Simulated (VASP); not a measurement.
# YHg2 (P1) in VASP: a series of runs

The runs below take YHg2 through single point, with LDA.

Program: VASP 6.6.1. These are calculated values, not measurements. Logs are shortened: lines on timing, memory, paths and dates and some standing lists are left out, and cuts for length are marked.

### 1 The cell of the first run

The typed cell holds 3 atoms: a = 4.771 Å, b = 4.771 Å, c = 3.536 Å, α = 90.00°, β = 90.00°, γ = 120.00°.

### 2 Single point, LDA

The input, INCAR:

```
SYSTEM = YHg2
PREC = Accurate
ENCUT = 520
EDIFF = 1E-6
ISMEAR = -1
SIGMA = 0.08
LREAL = .FALSE.
LASPH = .TRUE.
NELM = 60
ALGO = Normal
ISIF = 2
LWAVE = .FALSE.
LCHARG = .TRUE.
GGA = CA
LELF = .TRUE.
LVHAR = .TRUE.
NBANDS = 24
```

The input, KPOINTS:

```
regular mesh
0
G
  5 5 5
  0 0 0
```

The input, POSCAR:

```
YHg2
1.0
    4.7710000000      0.0000000000      0.0000000000
   -2.3855000000      4.1318072015      0.0000000000
    0.0000000000      0.0000000000      3.5360000000
Y Hg
1 2
Direct
    0.0027057569      0.0003337523     -0.0278059955
    0.3278213554      0.6624220024      0.5168860294
    0.6758543039      0.3414537347      0.4889160068
```

Potentials or basis: VASP PAW LDA potentials, release 64 (Y_sv, Hg).

On the command line:

```console
$ cat potpaw_LDA.64/Y_sv/POTCAR potpaw_LDA.64/Hg/POTCAR > POTCAR
$ mpirun -np 1 vasp_std > vasp.out
```

OUTCAR:

```text
SYSTEM = YHg2
   PREC = Accurate
   ENCUT = 520
   EDIFF = 1E-6
   ISMEAR = -1
   LREAL = .FALSE.
   LASPH = .TRUE.
   NELM = 60
   ISIF = 2
   GGA = CA

 ion  position               nearest neighbor table
   1  0.003  0.000  0.972-   2 3.17   2 3.18   3 3.21   2 3.22   3 3.25   3 3.26   3 3.28   3 3.31
                             3 3.33   2 3.35   2 3.35   2 3.39
   2  0.328  0.662  0.517-   3 2.70   3 2.77   3 2.81   1 3.17   1 3.18   1 3.22   1 3.35   1 3.35
                             1 3.39
   3  0.676  0.341  0.489-   2 2.70   2 2.77   2 2.81   1 3.21   1 3.25   1 3.26   1 3.28   1 3.31
                             1 3.33

  LATTYP: Found a hexagonal cell.
 ALAT       =     4.7710000000
 C/A-ratio  =     0.7411444142

  Lattice vectors:

 A1 = (   4.7710000000,   0.0000000000,   0.0000000000)
 A2 = (  -2.3855000000,   4.1318072015,   0.0000000000)
 A3 = (   0.0000000000,   0.0000000000,   3.5360000000)

Analysis of symmetry for initial positions (statically):
=====================================================================
 Subroutine PRICEL returns:
 Original cell was already a primitive cell.

 Routine SETGRP: Setting up the symmetry group for a
 hexagonal supercell.

 Subroutine GETGRP returns: Found  1 space group operations
 (whereof  1 operations were pure point group operations)
 out of a pool of 24 trial point group operations.

The static configuration has the point symmetry C_1 .

Analysis of symmetry for dynamics (positions and initial velocities):
=====================================================================
 Subroutine PRICEL returns:
 Original cell was already a primitive cell.

 Routine SETGRP: Setting up the symmetry group for a
 hexagonal supercell.

 Subroutine GETGRP returns: Found  1 space group operations
 (whereof  1 operations were pure point group operations)
 out of a pool of 24 trial point group operations.

The dynamic configuration has the point symmetry C_1 .

 Subroutine INISYM returns: Found  1 space group operations
 (whereof  1 operations are pure point group operations),
 and found     1 'primitive' translations

----------------------------------------------------------------------------------------

                                     Primitive cell

  volume of cell :      69.7046

  direct lattice vectors                    reciprocal lattice vectors
[... 80 lines left out ...]
   PREC   = accura    normal or accurate (medium, high low for compatibility)
   ISTART =      0    job   : 0-new  1-cont  2-samecut
   ICHARG =      2    charge: 1-file 2-atom 10-const
   ISPIN  =      1    spin polarized calculation?
   LNONCOLLINEAR =      F non collinear calculations
   LSORBIT =      F    spin-orbit coupling
   LASPH  =      T    aspherical Exc in radial PAW
   ENCUT  =  520.0 eV  38.22 Ry    6.18 a.u.   8.87  8.87  6.57*2*pi/ulx,y,z
   NELM   =     60;   NELMIN=  2; NELMDL= -5     # of ELM steps
   EDIFF  = 0.1E-05   stopping-criterion for ELM
   LREAL  =      F    real-space projection
   EDIFFG = 0.1E-04   stopping-criterion for IOM
   NSW    =      0    number of steps for IOM
   IBRION =     -1    ionic relax: 0-MD 1-quasi-New 2-CG
   NFREE  =      0    steps in history (QN), initial steepest desc. (CG)
   ISIF   =      2    stress and relaxation
   ISYM   =      2    0-nonsym 1-usesym 2-fastsym
   POTIM  = 0.5000    time-step for ionic-motion
   TEBEG  =    0.0;   TEEND  =   0.0 temperature during run
   PSTRESS=    0.0 pullay stress
   NELECT =      35.0000    total number of electrons
   NUPDOWN=      -1.0000    fix difference up-down
   EMIN   =  10.00;   EMAX   =-10.00  energy-range for DOS
   EFERMI =   0.00;   METHOD = LEGACY
   ISMEAR =    -1;   SIGMA  =   0.08  broadening in eV -4-tet -1-fermi 0-gaus
   EFERMI_NEDOS =   21; number of points for ismear=-14 and -15
   IALGO  =     38    algorithm
   IMIX   =      4    mixing-type and parameters
     AMIX     =   0.40;   BMIX     =  1.00
     AMIX_MAG =   1.60;   BMIX_MAG =  1.00
  volume/ion in A,a.u.               =      23.23       156.80
  Fermi-wavevector in a.u.,A,eV,Ry     =   1.301199  2.458909 23.036268  1.693118
  Thomas-Fermi vector in A             =   2.432348
   LORBIT       =      0    0 simple, 1 ext, 2 COOP (PROOUT), +10 PAW based schemes
   GGA     = CA    functional components
   LHFCALC =     F    Hartree Fock is set to
   AEXX    =    0.0000 exact exchange contribution
   IVDW    =     0    specifies the selected vdW correction
   LEPSILON=     F    determine dielectric tensor
   LRPA    =     F    only Hartree local field effects (RPA)
 non-spin polarized calculation
  energy-cutoff  :      520.00
  volume of cell :       69.70
 maximum number of plane-waves:      1891
   NGX = 17   NGY = 17   NGZ = 13

 number of electron      35.0000000 magnetization

 Free energy of the ion-electron system (eV)
  ---------------------------------------------------
  ext. energy  EPLUGINS =         0.00000000
  ---------------------------------------------------
  free energy    TOTEN  =       -10.57893145 eV

  energy without entropy =      -10.54314511  energy(sigma->0) =      -10.56103828

 E-fermi :   3.8975     XC(G=0): -11.2061

 val. band max:        3.8797619481   @ k =   0.0000  -0.2000   0.4000
 cond. band min:       3.9264976642   @ k =  -0.2000   0.0000   0.4000
 fundamental gap:      0.0467357161
 Fermi energy:         3.8974817133

 k-point     1 :       0.0000    0.0000    0.0000
  band No.  band energies     occupation
      1     -39.0417      2.00000
      2     -19.1591      2.00000
      3     -19.1496      2.00000
      4     -18.9856      2.00000
      5      -5.3808      2.00000
      6      -4.1989      2.00000
[... 637 lines left out ...]
     23       8.0666      0.00000
     24       9.6211      0.00000

 [... further k-points ...]
[... 5 lines left out ...]
  --------------------------------------------------------------------------------------
  -------------------------------------------------------------------------------------
  Total        0.4061434     -0.2923134     -2.0698789      0.3077561      0.0212256      0.0062663
  in kB        9.3353006     -6.7188903    -47.5766438      7.0738445      0.4878758      0.1440329
  external PRESSURE =     -14.9867445 kB  Pullay stress =       0.0000000 kB

 VOLUME and BASIS-vectors are now :
 -----------------------------------------------------------------------------
  energy-cutoff  :      520.00
  volume of cell :       69.70
      direct lattice vectors                 reciprocal lattice vectors
     4.771000000  0.000000000  0.000000000     0.209599665  0.121012423  0.000000000
    -2.385500000  4.131807202  0.000000000     0.000000000  0.242024846  0.000000000
     0.000000000  0.000000000  3.536000000     0.000000000  0.000000000  0.282805430

 POSITION                                       TOTAL-FORCE (eV/Angst)
 -----------------------------------------------------------------------------------
      0.01211      0.00138      3.43768        -0.027086      0.021767      0.266340
     -0.01617      2.73700      1.82771         0.370098      0.376083     -0.169507
      2.40996      1.41082      1.72881        -0.343011     -0.397850     -0.096832
 -----------------------------------------------------------------------------------
    total drift:                                0.000033      0.000188     -0.000124

  FREE ENERGIE OF THE ION-ELECTRON SYSTEM (eV)
  ---------------------------------------------------
  free  energy   TOTEN  =       -10.5789314460 eV

  energy  without entropy=      -10.5431451121  energy(sigma->0) =      -10.56103828
```

Wall time 1.7 min (1 thread of Intel Xeon Platinum 8259CL at 2.50GHz (Skylake/Cascade Lake), shared host); peak memory 0.24 GiB.

What came out:

```
Free energy            : -10.5789 eV
Pressure               : -1.5 GPa
Largest force          : 0.554 eV/Å
Band gap on the k mesh : zero (an odd number of electrons rules out a gap without spin polarisation)
```

Forces in eV/Å, atoms in the order of the input:
```
Y   -0.027  0.022  0.266
Hg   0.370  0.376 -0.170
Hg  -0.343 -0.398 -0.097
```

Caveat: spin-orbit coupling is left out, which moves the levels of the heavy elements.

### 3 Single point, LDA

The input, INCAR:

```
ALGO = Normal
EDIFF = 1E-7
ENCUT = 520
ISIF = 2
ISMEAR = -1
LASPH = True
LCHARG = True
LELF = True
LREAL = False
LVHAR = True
LWAVE = False
NBANDS = 24
NELM = 80
PREC = Accurate
SIGMA = 0.08
```

The input, KPOINTS:

```
k-points
0
Gamma
  5 5 5
```

The input, POSCAR:

```
YHg2
1.0
    4.7710000000      0.0000000000      0.0000000000
   -2.3855000000      4.1318072015      0.0000000000
    0.0000000000      0.0000000000      3.5360000000
Y Hg
1 2
Direct
    0.0026429731      0.0012691783     -0.0453484163
    0.3298693165      0.6602077171      0.5259052602
    0.6774276371      0.3420353204      0.4821959842
```

Potentials or basis: VASP PAW LDA potentials, release 64 (Y_sv, Hg).

On the command line:

```console
$ cat potpaw_LDA.64/Y_sv/POTCAR potpaw_LDA.64/Hg/POTCAR > POTCAR
$ mpirun -np 1 vasp_std > vasp.out
```

It took 96 s on 1 thread of Intel Xeon Platinum 8259CL at 2.50GHz (Skylake/Cascade Lake), shared host; peak memory 0.24 GiB.

The run converged. Its results:

- Free energy: -10.5517 eV
- Pressure: -1.2 GPa
- Largest force: 0.601 eV/Å
- Band gap on the k mesh: zero (an odd number of electrons rules out a gap without spin polarisation)

Forces on the atoms (eV/Å):
```
Y    0.013 -0.010  0.422
Hg   0.276  0.462 -0.267
Hg  -0.290 -0.452 -0.155
```

Stress tensor (GPa, compression positive):
```
 1.35  0.55  0.07
 0.55 -0.48  0.04
 0.07  0.04 -4.48
```

Levels at points of the mesh, in eV from the Fermi level:
| k point | band 14 | band 15 | band 16 | band 17 | band 18 | band 19 | band 20 | band 21 |
| --- | --- | --- | --- | --- | --- | --- | --- | --- |
| (0.00, 0.00, 0.00) | -6.83 | -6.69 | -0.84 | -0.72 | -0.08 | 0.72 | 3.29 | 3.30 |

Caveat: spin-orbit coupling is left out, which moves the levels of the heavy elements.
